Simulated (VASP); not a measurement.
Wanted: the native input for a VASP 6.6.1 run.

| Property | Result |
| --- | --- |
| Task | single point |
| Functional | PBE |
| Potentials or basis | VASP PAW PBE potentials, release 64 (Sr_sv, Zr_sv, Ge_d, O) |
| Cutoff | 520 eV |
| k mesh | 6 × 6 × 6 |
| Occupations | gaussian, width 0.05 eV |
| Spin | no spin polarisation |
| Dipole correction | no |
| Further INCAR settings | ALGO = Normal; EDIFF = 1e-07; NBANDS = 52 |

The structure of Sr2ZrGeO6 lies in POSCAR:

```
Sr2ZrGeO6
1.0
    0.0000000000      3.9989701120      3.9989701120
    3.9989701120      0.0000000000      3.9989701120
    3.9989701120      3.9989701120      0.0000000000
Sr Zr Ge O
2 1 1 6
Direct
    0.2500000000      0.2500000000      0.2500000000
    0.7500000000      0.7500000000      0.7500000000
    0.5000000000      0.5000000000      0.5000000000
    0.0000000000      0.0000000000      0.0000000000
    0.7777777403      0.2575867041      0.2222222597
    0.2575867041      0.7777777403      0.7424132959
    0.2399044819      0.7247310737      0.2399044819
    0.7600955181      0.2045400375      0.7600955181
    0.2222222597      0.2575867041      0.7777777403
    0.7424132959      0.7777777403      0.2575867041
```

This cell differs from its parent crystal: atoms displaced along a vibrational mode.

The input as run:

INCAR

```
PREC     = Accurate       # precision mode
ENCUT    = 520            # plane-wave cutoff, eV
EDIFF    = 1E-7           # SCF threshold, eV
ISMEAR   = 0              # smearing method
SIGMA    = 0.05           # smearing width, eV
LREAL    = F              # projectors in reciprocal space
LASPH    = T              # aspherical terms in the spheres
NELM     = 100            # most SCF steps
ALGO     = Normal         # electronic algorithm
ISIF     = 2              # what is computed and relaxed
LWAVE    = F              # write WAVECAR
LCHARG   = T              # write CHGCAR
GGA      = PE             # functional
LELF     = T              # ELF
LVHAR    = T            
NBANDS   = 52             # bands
```

KPOINTS

```
Automatic mesh
0
Gamma
  6 6 6
```

Potentials or basis: VASP PAW PBE potentials, release 64 (Sr_sv, Zr_sv, Ge_d, O).

Command:

```sh
$ cat potpaw_PBE.64/Sr_sv/POTCAR potpaw_PBE.64/Zr_sv/POTCAR potpaw_PBE.64/Ge_d/POTCAR potpaw_PBE.64/O/POTCAR > POTCAR
$ mpirun -np 1 vasp_std > vasp.out
```

It gave:

```
Pressure               : 0.6 GPa
Largest force          : 0.764 eV/Å
Band gap on the k mesh : 4.04 eV (least direct gap 4.11 eV)
```

Caveat: the cell differs from its parent crystal (atoms displaced along a vibrational mode).

It took 11 min on 1 thread of Intel(R) Xeon(R) Processor (Emerald Rapids) (shared host), peak memory 0.45 GiB.
